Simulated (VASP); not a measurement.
**B17SN17 (a cell with a defect): relaxation of the atoms with PBE**

System: B17SN17 (a cell with a defect).

```
B N S
1.0
     7.46503    0.00000    0.00000
    -3.73252    6.46491    0.00000
     0.00000    0.00000    6.49548
B N S
17 17 1
Direct
  0.11111 0.22222 0.25000
  0.22222 0.11111 0.75000
  0.11111 0.55556 0.25000
  0.22222 0.44444 0.75000
  0.11111 0.88889 0.25000
  0.22222 0.77778 0.75000
  0.44444 0.22222 0.25000
  0.55556 0.11111 0.75000
  0.44444 0.55556 0.25000
  0.44444 0.88889 0.25000
  0.55556 0.77778 0.75000
  0.77778 0.22222 0.25000
  0.88889 0.11111 0.75000
  0.77778 0.55556 0.25000
  0.88889 0.44444 0.75000
  0.77778 0.88889 0.25000
  0.88889 0.77778 0.75000
  0.11111 0.22222 0.75000
  0.22222 0.11111 0.25000
  0.11111 0.55556 0.75000
  0.22222 0.44444 0.25000
  0.11111 0.88889 0.75000
  0.22222 0.77778 0.25000
  0.55556 0.11111 0.25000
  0.44444 0.55556 0.75000
  0.55556 0.44444 0.25000
  0.44444 0.88889 0.75000
  0.55556 0.77778 0.25000
  0.77778 0.22222 0.75000
  0.88889 0.11111 0.25000
  0.77778 0.55556 0.75000
  0.88889 0.44444 0.25000
  0.77778 0.88889 0.75000
  0.88889 0.77778 0.25000
  0.44444 0.22222 0.75000
```

```yaml
Program: VASP 6.6.1
Task: relaxation of the atoms
Functional: PBE
Potentials_or_basis: VASP PAW PBE potentials, release 64 (B, N, S)
Cutoff: 520 eV
k_mesh: 1 × 1 × 1, shifted
Occupations: gaussian, width 0.01 eV
Spin: no spin polarisation
Dipole_correction: no
Charge: -2
Further_INCAR_settings: LREAL = Auto; ALGO = Normal; EDIFF = 1e-06; IBRION = 2; EDIFFG = -0.03; NSW = 100; NELECT = 144.0
```

```
Energy gained by relaxing    : 137.1 meV/atom
Ionic steps                  : 20
Largest force after relaxing : 0.017 eV/Å
```

Forces on the atoms (eV/Å):
```
B    0.005  0.006  0.000
B   -0.001 -0.011  0.000
B    0.000  0.002  0.000
B   -0.008 -0.009  0.000
B   -0.001  0.008  0.000
B    0.000  0.003  0.000
B    0.000  0.009  0.000
B    0.001 -0.011  0.000
B    0.005  0.002  0.000
B    0.001  0.008  0.000
B    0.010 -0.004  0.000
B   -0.005  0.006  0.000
B    0.000 -0.005  0.000
B   -0.005  0.002  0.000
B    0.008 -0.009  0.000
B    0.000  0.000  0.000
B   -0.010 -0.004  0.000
N   -0.006  0.003  0.000
N   -0.002  0.004  0.000
N    0.000  0.007  0.000
N   -0.004  0.005  0.000
N   -0.008 -0.009  0.000
N    0.000  0.002  0.000
N    0.002  0.004  0.000
N   -0.014 -0.010  0.000
N    0.000  0.007  0.000
N    0.008 -0.009  0.000
N    0.001  0.010  0.000
N    0.006  0.003  0.000
N    0.000  0.002  0.000
N    0.014 -0.010  0.000
N    0.004  0.005  0.000
N    0.000 -0.003  0.000
N   -0.001  0.010  0.000
S    0.000 -0.016  0.000
```

Step by step:
```tsv
step	energy change (eV)	largest force (eV/Å)	pressure (GPa)
1	0.0000	19.8213	28.07
2	15.0113	18.0690	38.24
3	5.2434	13.0227	31.31
4	-1.5429	10.6267	26.48
5	-4.2466	2.9968	24.50
6	-4.2481	2.8984	24.50
7	-3.1091	6.7599	26.16
8	-4.6513	1.2664	24.45
9	-4.7330	0.8342	23.92
10	-4.7402	0.5085	24.02
11	-4.7757	0.3939	23.91
12	-4.7758	0.4028	23.91
13	-4.7861	0.3238	23.75
14	-4.7907	0.2056	23.80
15	-4.7953	0.2496	23.85
16	-4.7955	0.1875	23.84
17	-4.7960	0.2112	23.95
18	-4.7973	0.0509	23.90
19	-4.7972	0.0750	23.93
20	-4.7974	0.0167	23.91
```

Final structure:
```cif
data_structure
_symmetry_space_group_name_H-M 'P 1'
_symmetry_Int_Tables_number 1
_cell_length_a 7.4650
_cell_length_b 7.4650
_cell_length_c 6.4955
_cell_angle_alpha 90.000
_cell_angle_beta 90.000
_cell_angle_gamma 120.000
_cell_volume 313.48
loop_
_atom_site_label
_atom_site_type_symbol
_atom_site_fract_x
_atom_site_fract_y
_atom_site_fract_z
_atom_site_occupancy
B1 B 0.11145 0.22242 0.25000 1
B2 B 0.20770 0.10301 0.75000 1
B3 B 0.11096 0.55525 0.25000 1
B4 B 0.22406 0.44757 0.75000 1
B5 B 0.11107 0.88913 0.25000 1
B6 B 0.22174 0.77681 0.75000 1
B7 B 0.44516 0.22366 0.25000 1
B8 B 0.56197 0.10301 0.75000 1
B9 B 0.44508 0.55550 0.25000 1
B10 B 0.44473 0.88913 0.25000 1
B11 B 0.54987 0.76731 0.75000 1
B12 B 0.77763 0.22242 0.25000 1
B13 B 0.88566 0.10465 0.75000 1
B14 B 0.77709 0.55550 0.25000 1
B15 B 0.89018 0.44757 0.75000 1
B16 B 0.77767 0.88868 0.25000 1
B17 B 0.88410 0.76731 0.75000 1
N1 N 0.10350 0.21884 0.75000 1
N2 N 0.22212 0.11110 0.25000 1
N3 N 0.11108 0.55549 0.75000 1
N4 N 0.22212 0.44433 0.25000 1
N5 N 0.10837 0.88558 0.75000 1
N6 N 0.22216 0.77766 0.25000 1
N7 N 0.55565 0.11110 0.25000 1
N8 N 0.43526 0.55729 0.75000 1
N9 N 0.55594 0.44521 0.25000 1
N10 N 0.44388 0.88558 0.75000 1
N11 N 0.55569 0.77811 0.25000 1
N12 N 0.78201 0.21884 0.75000 1
N13 N 0.88893 0.11119 0.25000 1
N14 N 0.78870 0.55729 0.75000 1
N15 N 0.88887 0.44433 0.25000 1
N16 N 0.77530 0.88394 0.75000 1
N17 N 0.88908 0.77811 0.25000 1
S1 S 0.46966 0.27265 0.75000 1
```

Levels at points of the mesh, in eV from the Fermi level:
```tsv
k point	band 69	band 70	band 71	band 72	band 73	band 74	band 75	band 76
(0.25, 0.25, 0.25)	-2.99	-2.54	-1.49	-0.30	0.67	0.74	0.81	1.60
```

It took 22 min on 1 thread of Intel(R) Xeon(R) Platinum 8259CL CPU @ 2.50GHz (Skylake/Cascade Lake), on a shared host, peak memory 0.44 GiB.

Caveat: the cell carries a net charge on a neutralising background, which shifts energy and pressure; the cell is charged against a uniform background, so pressure and absolute levels hang on convention.
